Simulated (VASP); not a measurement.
# DyNi3B2 in VASP: density of states with PBE

Aim: the density of states of DyNi3B2 with PBE.

Everything below comes from runs of VASP 6.6.1. Logs are shortened: lines on timing, memory, paths and dates and some standing lists are left out, and cuts for length are marked.

**1. The cell of the first run**

The typed cell holds 6 atoms: a = 5.017 Å, b = 5.017 Å, c = 3.005 Å, α = 90.00°, β = 90.00°, γ = 120.00°.

**2. Density of states, PBE**

The input, POSCAR:

```
DyNi3B2
1.0
    5.0167631900      0.0000000000      0.0000000000
   -2.5083820900      4.3446491600      0.0000000000
    0.0000000000      0.0000000000      3.0052740900
Dy B Ni
1 2 3
Direct
    0.0000000000      0.0000000000      0.0000000000
    0.3333000000      0.6667000000      0.0000000000
    0.6666000000      0.3333000000      0.0000000000
    0.5000000000      0.0000000000      0.5000000000
    0.5000000000      0.5000000000      0.5000000000
    0.0000000000      0.5000000000      0.5000000000
```

The input, INCAR.step1:

```
ALGO = Normal
EDIFF = 1E-7
ENCUT = 520
GGA = PE
ISIF = 2
ISMEAR = -1
LASPH = True
LCHARG = True
LMAXMIX = 6
LREAL = False
LWAVE = False
NBANDS = 37
NELM = 100
PREC = Accurate
SIGMA = 0.0492
```

The input, KPOINTS.step1:

```
k-points
0
Gamma
  6 6 8
```

The input, INCAR.step2:

```
ALGO = Normal
EDIFF = 1E-7
ENCUT = 520
GGA = PE
ICHARG = 11
ISIF = 2
ISMEAR = -5
LASPH = True
LCHARG = False
LMAXMIX = 6
LORBIT = 11
LREAL = False
LWAVE = False
NEDOS = 2001
NELM = 100
PREC = Accurate
SIGMA = 0.0492
```

The input, KPOINTS.step2:

```
k-points
0
Gamma
  9 9 12
```

Potentials or basis: VASP PAW PBE potentials, release 64 (Dy, B, Ni).

The run is started by

```sh
cat potpaw_PBE.64/Dy/POTCAR potpaw_PBE.64/B/POTCAR potpaw_PBE.64/Ni/POTCAR > POTCAR
cp INCAR.step1 INCAR
cp KPOINTS.step1 KPOINTS
mpirun -np 1 vasp_std > vasp.out
cp INCAR.step2 INCAR
cp KPOINTS.step2 KPOINTS
mpirun -np 1 vasp_std > vasp.out
```

OUTCAR:

```text
EDIFF = 1E-7
   ENCUT = 520
   GGA = PE
   ICHARG = 11
   ISIF = 2
   ISMEAR = -5
   LASPH = True
   LORBIT = 11
   LREAL = False
   NELM = 100
   PREC = Accurate

 ion  position               nearest neighbor table
   1  0.000  0.000  0.000-   4 2.92   4 2.92   4 2.92   4 2.92   5 2.92   5 2.92   5 2.92   5 2.92
                             6 2.92   6 2.92   6 2.92   6 2.92
   2  0.333  0.667  0.000-   6 2.09   6 2.09   4 2.09   4 2.09   5 2.09   5 2.09
   3  0.667  0.333  0.000-   5 2.09   5 2.09   4 2.09   4 2.09   6 2.09   6 2.09
   4  0.500  0.000  0.500-   2 2.09   2 2.09   3 2.09   3 2.09   6 2.51   6 2.51   5 2.51   5 2.51
                             1 2.92   1 2.92   1 2.92   1 2.92
   5  0.500  0.500  0.500-   3 2.09   3 2.09   2 2.09   2 2.09   6 2.51   6 2.51   4 2.51   4 2.51
                             1 2.92   1 2.92   1 2.92   1 2.92
   6  0.000  0.500  0.500-   2 2.09   2 2.09   3 2.09   3 2.09   5 2.51   5 2.51   4 2.51   4 2.51
                             1 2.92   1 2.92   1 2.92   1 2.92

  LATTYP: Found a hexagonal cell.
 ALAT       =     5.0167631900
 C/A-ratio  =     0.5990464322

  Lattice vectors:

 A1 = (   5.0167631900,   0.0000000000,   0.0000000000)
 A2 = (  -2.5083820900,   4.3446491600,   0.0000000000)
 A3 = (   0.0000000000,   0.0000000000,   3.0052740900)

Analysis of symmetry for initial positions (statically):
=====================================================================
 Subroutine PRICEL returns:
 Original cell was already a primitive cell.

 Routine SETGRP: Setting up the symmetry group for a
 hexagonal supercell.

 Subroutine GETGRP returns: Found  4 space group operations
 (whereof  4 operations were pure point group operations)
 out of a pool of 24 trial point group operations.

The static configuration has the point symmetry C_2v.

Analysis of symmetry for dynamics (positions and initial velocities):
=====================================================================
 Subroutine PRICEL returns:
 Original cell was already a primitive cell.

 Routine SETGRP: Setting up the symmetry group for a
 hexagonal supercell.

 Subroutine GETGRP returns: Found  4 space group operations
 (whereof  4 operations were pure point group operations)
 out of a pool of 24 trial point group operations.

The dynamic configuration has the point symmetry C_2v.

 Subroutine INISYM returns: Found  4 space group operations
 (whereof  4 operations are pure point group operations),
 and found     1 'primitive' translations

[... 115 lines left out ...]
   NELECT =      56.0000    total number of electrons
   NUPDOWN=      -1.0000    fix difference up-down
   EMIN   =  10.00;   EMAX   =-10.00  energy-range for DOS
   EFERMI =   0.00;   METHOD = LEGACY
   ISMEAR =    -5;   SIGMA  =   0.05  broadening in eV -4-tet -1-fermi 0-gaus
   EFERMI_NEDOS =   21; number of points for ismear=-14 and -15
   IALGO  =     38    algorithm
   IMIX   =      4    mixing-type and parameters
     AMIX     =   0.40;   BMIX     =  1.00
     AMIX_MAG =   1.60;   BMIX_MAG =  1.00
  volume/ion in A,a.u.               =      10.92        73.67
  Fermi-wavevector in a.u.,A,eV,Ry     =   1.553758  2.936177 32.846694  2.414164
  Thomas-Fermi vector in A             =   2.657943
   LORBIT       =     11    0 simple, 1 ext, 2 COOP (PROOUT), +10 PAW based schemes
   GGA     = PE    functional components
   LHFCALC =     F    Hartree Fock is set to
   AEXX    =    0.0000 exact exchange contribution
   IVDW    =     0    specifies the selected vdW correction
   LEPSILON=     F    determine dielectric tensor
   LRPA    =     F    only Hartree local field effects (RPA)
 non-spin polarized calculation
 Fermi weights with tetrahedron method with Bloechl corrections
  energy-cutoff  :      520.00
  volume of cell :       65.50
 maximum number of plane-waves:      1788
 NGX is ok and might be reduce to    40

 number of electron      55.9999984 magnetization

 Free energy of the ion-electron system (eV)
  ---------------------------------------------------
  ext. energy  EPLUGINS =         0.00000000
  ---------------------------------------------------
  free energy    TOTEN  =       -36.19639766 eV

  energy without entropy =      -36.19639766  energy(sigma->0) =      -36.19639766

 E-fermi :   7.8606     XC(G=0): -12.8642

 val. band max:        7.8652019167   @ k =   0.3333   0.3333   0.0833
 cond. band min:       7.8546761217   @ k =  -0.4444   0.2222   0.1667
 fundamental gap:     -0.0105257950
 Fermi energy:         7.8606481583

 k-point     1 :       0.0000    0.0000    0.0000
  band No.  band energies     occupation
      1     -36.8986      2.00000
      2     -13.2124      2.00000
      3     -13.2123      2.00000
      4     -12.4561      2.00000
      5      -3.4395      2.00000
      6       1.3103      2.00000
[... 853 lines left out ...]
     32       8.6947      0.00000
     33      10.8293      0.00000

 [... further k-points ...]
[... 5 lines left out ...]
  --------------------------------------------------------------------------------------
  -------------------------------------------------------------------------------------
  Total       -3.6588987     -3.6330309     -2.5552061      0.0000004      0.0000000      0.0000000
  in kB      -89.4949568    -88.8622443    -62.4991516      0.0000101      0.0000000      0.0000000
  external PRESSURE =     -80.2854509 kB  Pullay stress =       0.0000000 kB

 VOLUME and BASIS-vectors are now :
 -----------------------------------------------------------------------------
  energy-cutoff  :      520.00
  volume of cell :       65.50
      direct lattice vectors                 reciprocal lattice vectors
     5.016763190  0.000000000  0.000000000     0.199331713  0.115084114  0.000000000
    -2.508382090  4.344649160  0.000000000     0.000000000  0.230168182  0.000000000
     0.000000000  0.000000000  3.005274090     0.000000000  0.000000000  0.332748352

 POSITION                                       TOTAL-FORCE (eV/Angst)
 -----------------------------------------------------------------------------------
      0.00000      0.00000      0.00000        -0.000638      0.000000      0.000000
     -0.00025      2.89658      0.00000         0.001295      0.001013      0.000000
      2.50813      1.44807      0.00000         0.001295     -0.001013      0.000000
      2.50838      0.00000      1.50264        -0.000338      0.000000      0.000000
      1.25419      2.17232      1.50264        -0.000807      0.000270      0.000000
     -1.25419      2.17232      1.50264        -0.000807     -0.000270      0.000000
 -----------------------------------------------------------------------------------
    total drift:                               -0.000015      0.000000     -0.000000

  FREE ENERGIE OF THE ION-ELECTRON SYSTEM (eV)
  ---------------------------------------------------
  free  energy   TOTEN  =       -36.1963976628 eV

  energy  without entropy=      -36.1963976628  energy(sigma->0) =      -36.19639766

 total charge

# of ion       s       p       d       f       tot
--------------------------------------------------
    1        2.110   5.883   0.558   9.522  18.073
    2        0.703   1.056   0.000   0.000   1.759
    3        0.703   1.056   0.000   0.000   1.759
    4        0.529   0.650   8.393   0.000   9.572
    5        0.529   0.650   8.393   0.000   9.572
    6        0.529   0.650   8.393   0.000   9.572
--------------------------------------------------
tot          5.102   9.946  25.737   9.522  50.307
```

OUTCAR.step1:

```text
EDIFF = 1E-7
   ENCUT = 520
   GGA = PE
   ISIF = 2
[... 1202 lines left out ...]
      2.50813      1.44807      0.00000         0.001312      0.001100      0.000000
      2.50838      0.00000      1.50264        -0.000344      0.000000      0.000000
      1.25419      2.17232      1.50264        -0.000814      0.000271      0.000000
     -1.25419      2.17232      1.50264        -0.000814     -0.000271      0.000000
 -----------------------------------------------------------------------------------
    total drift:                                0.000001      0.000000     -0.000000

  FREE ENERGIE OF THE ION-ELECTRON SYSTEM (eV)
  ---------------------------------------------------
  free  energy   TOTEN  =       -36.3381683583 eV

  energy  without entropy=      -36.0722241416  energy(sigma->0) =      -36.20519625
```

OSZICAR.step1:

```text
N       E                     dE             d eps       ncg     rms          rms(c)
DAV:   1     0.367270419678E+03    0.36727E+03   -0.22479E+04  6633   0.722E+03
DAV:   2     0.228565847318E+02   -0.34441E+03   -0.32381E+03  6107   0.631E+02
[... 47 lines left out ...]
DAV:  50    -0.363381910977E+02   -0.15791E-04   -0.15639E-04  8986   0.189E-01    0.625E-01
DAV:  51    -0.363381741556E+02    0.16942E-04   -0.21238E-04  7859   0.226E-01    0.650E-01
DAV:  52    -0.363381682300E+02    0.59256E-05   -0.35814E-05  8652   0.942E-02    0.276E-01
DAV:  53    -0.363381684833E+02   -0.25331E-06   -0.13459E-06  7124   0.109E-02    0.110E-01
DAV:  54    -0.363381683594E+02    0.12387E-06   -0.56596E-07  4032   0.127E-02    0.424E-02
DAV:  55    -0.363381683583E+02    0.10714E-08   -0.31221E-07  4780   0.878E-03
   1 F= -.36338168E+02 E0= -.36205196E+02  d E =-.265944E+00
```

Run time: 17 min. Hardware: 1 thread of Intel Xeon Platinum 8259CL at 2.50GHz (Skylake/Cascade Lake), shared host; peak memory 0.5 GiB.

Results:

| Item | Value |
| --- | --- |
| Valence electrons inside the program's atomic spheres | Dy 18.07; B 1.76; Ni 9.57 |

Caveat: spin-orbit coupling is left out, which moves the levels of the heavy elements; without U or exact exchange the f levels are misplaced, which can close gaps and shift moments and volumes; tetrahedron occupations give inexact forces and stress in metals. Spin polarisation is off, so any magnetic state and its effect on volume and gap are missing.
